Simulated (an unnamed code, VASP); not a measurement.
One calculation of Zr6O11, two programs

```
Zr O
1.0
     3.57255    0.00000    0.00000
     0.00000    3.58525    0.00000
     0.00000    0.00000   15.45424
Zr O
6 11
Direct
  0.00000 0.50000 0.07639
  0.00000 0.50000 0.41093
  0.00000 0.50000 0.74595
  0.50000 0.00000 0.24286
  0.50000 0.00000 0.57842
  0.50000 0.00000 0.91125
  0.00000 0.00000 0.13943
  0.00000 0.00000 0.64586
  0.00000 0.00000 0.47763
  0.00000 0.00000 0.81389
  0.00000 0.00000 0.30922
  0.50000 0.50000 0.67719
  0.50000 0.50000 0.00791
  0.50000 0.50000 0.17592
  0.50000 0.50000 0.34296
  0.50000 0.50000 0.51029
  0.50000 0.50000 0.84409
```

Alike in both runs: functional PBEsol; k mesh 6 × 6 × 2; occupations gaussian, width 0.1 eV; no spin polarisation.

The unnamed code relaxed the structure, and its values are those at the end. VASP's run is a single point on that final structure, the one shown.

|  | VASP | unnamed code |
| --- | --- | --- |
| version | VASP 6.6.1 | unnamed code |
| potentials or method | VASP PAW PBE potentials, release 64 (Zr_sv, O) | scalar-relativistic, plane waves, PAW |
| plane-wave cutoff (eV) | 520 | 420 |
| valence electrons in the cell | 138 | 138 |

```tsv
	VASP	unnamed code	unnamed code less VASP
gap on the k mesh at the Fermi level (eV)	0.32	0.32	+0.003
least direct gap on the mesh (eV)	0.93	0.93	+0.005
pressure (GPa)	0.5	0.0	-0.50
rms of the force components (eV/Å)	0.018	0.011	-0.0064
```

VASP's potentials were made for PBE, not for PBEsol. The functional is the same, so the differences come from potentials, cutoffs and numerics.

Time and hardware:

|  | unnamed code | VASP |
| --- | --- | --- |
| wall time | 114 s | not given |
| run on | 4 threads | 1 core |
| processor | Intel Xeon at 2.7 GHz | Intel Xeon 8259CL |
| launch command | `dft run input.yaml --threads 4 --pin off --max-ram 9216MiB --backend cpu --events-out ev --progress --plain --runs-dir out` | `mpirun -np 1 vasp_std > vasp.out` |

Each time is that of a single run on a host shared with other jobs, which can slow it. The unnamed code's time covers its whole relaxation, of 7 steps. The unnamed code was a development build.
